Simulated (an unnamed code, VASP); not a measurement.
## One calculation of MgS, two programs

INCAR

```
SYSTEM = MgS
  PREC = Accurate
  ENCUT = 600
  EDIFF = 1E-7
  ISMEAR = 0
  SIGMA = 0.01
  LREAL = .False.
  LASPH = .True.
  NELM = 120
  ALGO = Normal
  ISIF = 3
  LWAVE = .False.
  LCHARG = .False.
  IBRION = 2
  NSW = 80
  EDIFFG = -0.001
  GGA_COMPAT = .False.
  NELMIN = 4
```

File KPOINTS:

```
Automatic mesh
0
Gamma
  8 8 8
  0 0 0
```

The input POSCAR:

```
MgS
1.0
    0.0000000000      2.6151298944      2.6151298944
    2.6151298944      0.0000000000      2.6151298944
    2.6151298944      2.6151298944      0.0000000000
Mg S
1 1
Direct
    0.0000000000      0.0000000000      0.0000000000
    0.5000000000      0.5000000000      0.5000000000
```

Input for the unnamed code:

```yaml
crystal:
  lattice:
    - [0.0, 2.6151298944, 2.6151298944]
    - [2.6151298944, 0.0, 2.6151298944]
    - [2.6151298944, 2.6151298944, 0.0]
  atoms:
    - { symbol: Mg, position: [0.0, 0.0, 0.0] }
    - { symbol: S, position: [0.5, 0.5, 0.5] }
kpoints:
  mp_grid: { grid: [8, 8, 8] }
hamiltonian:
  xc: lda
scf:
  occupations: { method: fixed }
output:
  forces: true
  eigenvalues: true
  stress: true
relax:
  adjacent_minimum: "off"
  f_tol: 0.001
  max_steps: 60
  cell: { stress_tol: 0.01 }
```

Alike in both runs: task relaxation of cell and atoms; functional LDA; k mesh 8 × 8 × 8; no spin polarisation.

|  | VASP | unnamed code |
| --- | --- | --- |
| version | VASP 6.6.1 | unnamed code |
| potentials or method | VASP PAW LDA potentials, release 64 (Mg, S) | scalar-relativistic, plane waves, PAW |
| plane-wave cutoff (eV) | 600 | 420 |
| occupations | gaussian, width 0.01 eV | fixed |
| valence electrons in the cell | 8 | 16 |

The unnamed code gave:

| Property | Result |
| --- | --- |
| gap on the k mesh at the Fermi level, each at its own relaxed structure (eV) | 2.65 |
| relaxed volume (Å³/atom) | 16.87 |
| relaxed length of the cell vector where the two differ most in proportion (Å) | 3.627 |

Q: Estimate VASP's values.

A: gap on the k mesh at the Fermi level, each at its own relaxed structure (eV): 2.66; relaxed volume (Å³/atom): 16.75; relaxed length of the cell vector where the two differ most in proportion (Å): 3.619.

LDA's correlation is that of Perdew and Zunger in VASP and of Perdew and Wang (1992) in the unnamed code. VASP's potentials hold 8 valence electrons a cell and the unnamed code's 16, so a difference there can come from the potentials and not from the codes.

Run times:

- unnamed code: 9 s of wall time on 1 thread of an Intel Xeon at 2.5 GHz (Skylake/Cascade Lake), started by `dft run input.yaml --threads 1 --pin off --max-ram 2560MiB --backend cpu --events-out ev --progress --plain --runs-dir out`.

Each run was timed once on a host shared with other jobs, which can slow it. The unnamed code's time covers its whole relaxation, of 5 steps. The unnamed code was a development build.
